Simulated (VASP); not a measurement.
# TaBe (Fd-3m) in VASP: notebook

Runs on TaBe. Level: PBE. Tasks: single point, relaxation of cell and atoms.

Everything below comes from runs of VASP 6.6.1. Logs are shortened: lines on timing, memory, paths and dates and some standing lists are left out, and cuts for length are marked.

## 1. The cell of the first run

Symmetry: Fd-3m, No. 227, cubic system. Conventional cell: a = 6.133 Å, b = 6.133 Å, c = 6.133 Å, α = 90.00°, β = 90.00°, γ = 90.00°. Within 3.5 Å of Ta (site symmetry -43m) lie 10 Be at 2.66 to 3.07 Å and 4 Ta at 2.66 Å. Be (site symmetry -43m) has 10 Ta at 2.66 to 3.07 Å and 4 Be at 2.66 Å within 3.5 Å.

## 2. Single point, PBE

INCAR

```
PREC = Accurate ; ENCUT = 520
EDIFF = 1E-7 ; ISMEAR = 0
SIGMA = 0.1 ; LREAL = F
LASPH = T ; NELM = 100
ALGO = Normal ; ISIF = 2
LWAVE = F ; LCHARG = F
GGA = PE ; NBANDS = 21
```

KPOINTS

```
regular mesh
0
Gamma
  14 14 14
```

POSCAR

```
TaBe
1.0
    0.0000000000      3.0667282805      3.0667282805
    3.0667282805      0.0000000000      3.0667282805
    3.0667282805      3.0667282805      0.0000000000
Ta Be
2 2
Direct
    0.0000000000      0.0000000000      0.0000000000
    0.2500000000      0.2500000000      0.2500000000
    0.5000000000      0.5000000000      0.5000000000
    0.7500000000      0.7500000000      0.7500000000
```

Potentials or basis: VASP PAW PBE potentials, release 64 (Ta_pv, Be).

Run with:

```sh
$ cat potpaw_PBE.64/Ta_pv/POTCAR potpaw_PBE.64/Be/POTCAR > POTCAR
$ mpirun -np 1 vasp_std > vasp.out
```

OUTCAR:

```text
PREC = Accurate
   ENCUT = 520
   EDIFF = 1E-7
   ISMEAR = 0
   LREAL = F
   LASPH = T
   NELM = 100
   ISIF = 2
   GGA = PE

 ion  position               nearest neighbor table
   1  0.000  0.000  0.000-   2 2.66   4 2.66   4 2.66   4 2.66   4 2.66   2 2.66   2 2.66   2 2.66

   2  0.250  0.250  0.250-   1 2.66   3 2.66   1 2.66   1 2.66   1 2.66   3 2.66   3 2.66   3 2.66

   3  0.500  0.500  0.500-   2 2.66   2 2.66   2 2.66   2 2.66
   4  0.750  0.750  0.750-   1 2.66   1 2.66   1 2.66   1 2.66

  LATTYP: Found a face centered cubic cell.
 ALAT       =     6.1334565610

  Lattice vectors:

 A1 = (   0.0000000000,   3.0667282805,   3.0667282805)
 A2 = (   3.0667282805,   0.0000000000,   3.0667282805)
 A3 = (   3.0667282805,   3.0667282805,   0.0000000000)

Analysis of symmetry for initial positions (statically):
=====================================================================
 Subroutine PRICEL returns:
 Original cell was already a primitive cell.

 Routine SETGRP: Setting up the symmetry group for a
 face centered cubic supercell.

 Subroutine GETGRP returns: Found 48 space group operations
 (whereof 24 operations were pure point group operations)
 out of a pool of 48 trial point group operations.

The static configuration has the point symmetry T_d .
 The point group associated with its full space group is O_h .

Analysis of symmetry for dynamics (positions and initial velocities):
=====================================================================
 Subroutine PRICEL returns:
 Original cell was already a primitive cell.

 Routine SETGRP: Setting up the symmetry group for a
 face centered cubic supercell.

 Subroutine GETGRP returns: Found 48 space group operations
 (whereof 24 operations were pure point group operations)
 out of a pool of 48 trial point group operations.

The dynamic configuration has the point symmetry T_d .
 The point group associated with its full space group is O_h .

 Subroutine INISYM returns: Found 48 space group operations
 (whereof 24 operations are pure point group operations),
 and found     1 'primitive' translations

----------------------------------------------------------------------------------------

                                     Primitive cell

  volume of cell :      57.6841

[... 88 lines left out ...]
   LSORBIT =      F    spin-orbit coupling
   LASPH  =      T    aspherical Exc in radial PAW
   ENCUT  =  520.0 eV  38.22 Ry    6.18 a.u.   8.06  8.06  8.06*2*pi/ulx,y,z
   NELM   =    100;   NELMIN=  2; NELMDL= -5     # of ELM steps
   EDIFF  = 0.1E-06   stopping-criterion for ELM
   LREAL  =      F    real-space projection
   EDIFFG = 0.1E-05   stopping-criterion for IOM
   NSW    =      0    number of steps for IOM
   IBRION =     -1    ionic relax: 0-MD 1-quasi-New 2-CG
   NFREE  =      0    steps in history (QN), initial steepest desc. (CG)
   ISIF   =      2    stress and relaxation
   ISYM   =      2    0-nonsym 1-usesym 2-fastsym
   POTIM  = 0.5000    time-step for ionic-motion
   TEBEG  =    0.0;   TEEND  =   0.0 temperature during run
   PSTRESS=    0.0 pullay stress
   NELECT =      26.0000    total number of electrons
   NUPDOWN=      -1.0000    fix difference up-down
   EMIN   =  10.00;   EMAX   =-10.00  energy-range for DOS
   EFERMI =   0.00;   METHOD = LEGACY
   ISMEAR =     0;   SIGMA  =   0.10  broadening in eV -4-tet -1-fermi 0-gaus
   EFERMI_NEDOS =   21; number of points for ismear=-14 and -15
   IALGO  =     38    algorithm
   IMIX   =      4    mixing-type and parameters
     AMIX     =   0.40;   BMIX     =  1.00
     AMIX_MAG =   1.60;   BMIX_MAG =  1.00
  volume/ion in A,a.u.               =      14.42        97.32
  Fermi-wavevector in a.u.,A,eV,Ry     =   1.255203  2.371990 21.436451  1.575535
  Thomas-Fermi vector in A             =   2.388971
   LORBIT       =      0    0 simple, 1 ext, 2 COOP (PROOUT), +10 PAW based schemes
   GGA     = PE    functional components
   LHFCALC =     F    Hartree Fock is set to
   AEXX    =    0.0000 exact exchange contribution
   IVDW    =     0    specifies the selected vdW correction
   LEPSILON=     F    determine dielectric tensor
   LRPA    =     F    only Hartree local field effects (RPA)
 non-spin polarized calculation
 Gauss-broadening in eV      SIGMA  =   0.10
  energy-cutoff  :      520.00
  volume of cell :       57.68
 maximum number of plane-waves:      1588
   NGX = 17   NGY = 17   NGZ = 17

 number of electron      26.0000004 magnetization

 Free energy of the ion-electron system (eV)
  ---------------------------------------------------
  ext. energy  EPLUGINS =         0.00000000
  ---------------------------------------------------
  free energy    TOTEN  =       -28.83285150 eV

  energy without entropy =      -28.81438648  energy(sigma->0) =      -28.82361899

 E-fermi :   4.9985     XC(G=0): -11.4570

 val. band max:        4.9968879492   @ k =   0.3571   0.2857   0.0714
 cond. band min:       4.9997636958   @ k =   0.5000   0.4286   0.0714
 fundamental gap:      0.0028757466
 Fermi energy:         4.9984739607

 k-point     1 :       0.0000    0.0000    0.0000
  band No.  band energies     occupation
      1     -29.0399      2.00000
      2     -29.0399      2.00000
      3     -29.0399      2.00000
      4     -28.2767      2.00000
      5     -28.2767      2.00000
      6     -28.2767      2.00000
[... 565 lines left out ...]
     20      11.2774      0.00000
     21      11.2852      0.00000

 [... further k-points ...]

------------------------ aborting loop because EDIFF is reached ----------------------------------------

  FORCE on cell =-STRESS in cart. coord.  units (eV):
  Direction    XX          YY          ZZ          XY          YZ          ZX
  --------------------------------------------------------------------------------------
  -------------------------------------------------------------------------------------
  Total        0.0520089      0.0520089      0.0520089     -0.0000000     -0.0000000      0.0000000
  in kB        1.4445493      1.4445493      1.4445493     -0.0000000     -0.0000000      0.0000000
  external PRESSURE =       1.4445493 kB  Pullay stress =       0.0000000 kB

 VOLUME and BASIS-vectors are now :
 -----------------------------------------------------------------------------
  energy-cutoff  :      520.00
  volume of cell :       57.68
      direct lattice vectors                 reciprocal lattice vectors
     0.000000000  3.066728281  3.066728281    -0.163040203  0.163040203  0.163040203
     3.066728281  0.000000000  3.066728281     0.163040203 -0.163040203  0.163040203
     3.066728281  3.066728281  0.000000000     0.163040203  0.163040203 -0.163040203

 POSITION                                       TOTAL-FORCE (eV/Angst)
 -----------------------------------------------------------------------------------
      0.00000      0.00000      0.00000        -0.000000      0.000000     -0.000000
      1.53336      1.53336      1.53336         0.000000      0.000000      0.000000
      3.06673      3.06673      3.06673         0.000000      0.000000      0.000000
      4.60009      4.60009      4.60009        -0.000000     -0.000000     -0.000000
 -----------------------------------------------------------------------------------
    total drift:                               -0.000000      0.000000      0.000000

  FREE ENERGIE OF THE ION-ELECTRON SYSTEM (eV)
  ---------------------------------------------------
  free  energy   TOTEN  =       -28.8328514987 eV

  energy  without entropy=      -28.8143864828  energy(sigma->0) =      -28.82361899
```

stdout:

```text
POSCAR found type information on POSCAR TaBe
 POSCAR found :  2 types and       4 ions
 scaLAPACK will be used
 LDA part: xc-table for (Slater+PW92), standard interpolation
 POSCAR, INCAR and KPOINTS ok, starting setup
 FFT: planning ... GRIDC
 FFT: planning ... GRID_SOFT
 FFT: planning ... GRID
 WAVECAR not read
 entering main loop
```

Run time: 2.5 min. Hardware: 1 thread of Oxide Virtual Turin-like, shared host; peak memory 0.22 GiB.

Results:

- Free energy: -28.8329 eV
- Pressure: 0.1 GPa
- Band gap on the k mesh: zero (bands 13 and 14 overlap by 1.07 eV)

Levels at points of the mesh, in eV from the Fermi level:
```csv
k point,band 10,band 11,band 12,band 13,band 14,band 15,band 16,band 17
"(0.00, 0.00, 0.00)",-1.78,-1.63,-1.63,-0.26,-0.26,-0.26,4.87,4.87
"(0.50, 0.00, 0.00)",-2.91,-0.99,-0.99,-0.71,2.08,2.08,2.16,3.77
"(0.50, 0.50, 0.00)",-2.44,-1.47,-1.47,0.26,0.26,1.31,1.31,3.57
```

Caveat: spin-orbit coupling is left out, which moves the levels of the heavy elements.

## 3. Relaxation of cell and atoms, PBE

This run uses another cell than the first one, of 14.39 Å³/atom.

INCAR

```
SYSTEM = TaBe
ALGO = Fast
EDIFF = 1E-7
EDIFFG = -0.01
ENCUT = 600
GGA = PE
IBRION = 2
ISIF = 3
ISMEAR = 0
LASPH = .TRUE.
LCHARG = .FALSE.
LREAL = .FALSE.
LWAVE = .FALSE.
NELM = 80
NSW = 100
PREC = Accurate
SIGMA = 0.1
```

KPOINTS

```
k-points
0
G
  14 14 14
  0 0 0
```

POSCAR

```
TaBe
1.0
    0.0000000000      3.0645775676      3.0645775676
    3.0645775676      0.0000000000      3.0645775676
    3.0645775676      3.0645775676      0.0000000000
Ta Be
2 2
Direct
    0.0000000000      0.0000000000      0.0000000000
    0.2500000000      0.2500000000      0.2500000000
    0.5000000000      0.5000000000      0.5000000000
    0.7500000000      0.7500000000      0.7500000000
```

Potentials or basis: VASP PAW PBE potentials, release 64 (Ta_pv, Be).

Run with:

```sh
$ cat potpaw_PBE.64/Ta_pv/POTCAR potpaw_PBE.64/Be/POTCAR > POTCAR
$ mpirun -np 1 vasp_std > vasp.out
```

Wall time 13 min (1 thread of Oxide Virtual Turin-like, shared host); peak memory 0.27 GiB.

The run converged. Its results:

```
Free energy                           : -28.8335 eV
Relaxed volume                        : 14.44 Å³/atom
Relaxed cell                          : a = 4.339 Å, b = 4.339 Å, c = 4.339 Å, α = 60.00°, β = 60.00°, γ = 60.00°
Space group after relaxing (to 0.1 Å) : Fd-3m (No. 227)
Energy gained by relaxing             : 0.1 meV/atom
Ionic steps                           : 3
Pressure after relaxing               : 0.0 GPa
Band gap on the k mesh                : zero (bands 13 and 14 overlap by 1.07 eV)
```

The path:
```tsv
step	energy change (eV)	largest force (eV/Å)	pressure (GPa)	volume (Å³)
1	0.0000	0.0000	0.45	57.56
2	-0.0001	0.0000	-0.36	57.90
3	-0.0003	0.0000	0.01	57.75
```

Final structure:
```cif
data_structure
_symmetry_space_group_name_H-M 'P 1'
_symmetry_Int_Tables_number 1
_cell_length_a 4.3386
_cell_length_b 4.3386
_cell_length_c 4.3386
_cell_angle_alpha 60.000
_cell_angle_beta 60.000
_cell_angle_gamma 60.000
_cell_volume 57.75
loop_
_atom_site_label
_atom_site_type_symbol
_atom_site_fract_x
_atom_site_fract_y
_atom_site_fract_z
_atom_site_occupancy
Ta1 Ta 0.00000 0.00000 0.00000 1
Ta2 Ta 0.25000 0.25000 0.25000 1
Be1 Be 0.50000 0.50000 0.50000 1
Be2 Be 0.75000 0.75000 0.75000 1
```

Levels at points of the mesh, in eV from the Fermi level:
| k point | band 11 | band 12 | band 13 | band 14 | band 15 | band 16 |
| --- | --- | --- | --- | --- | --- | --- |
| (0.00, 0.00, 0.00) | -1.63 | -1.63 | -0.26 | -0.26 | -0.26 | 4.86 |
| (0.50, 0.00, 0.00) | -0.99 | -0.99 | -0.71 | 2.07 | 2.07 | 2.16 |
| (0.50, 0.50, 0.00) | -1.46 | -1.46 | 0.26 | 0.26 | 1.31 | 1.31 |

Caveat: spin-orbit coupling is left out, which moves the levels of the heavy elements.
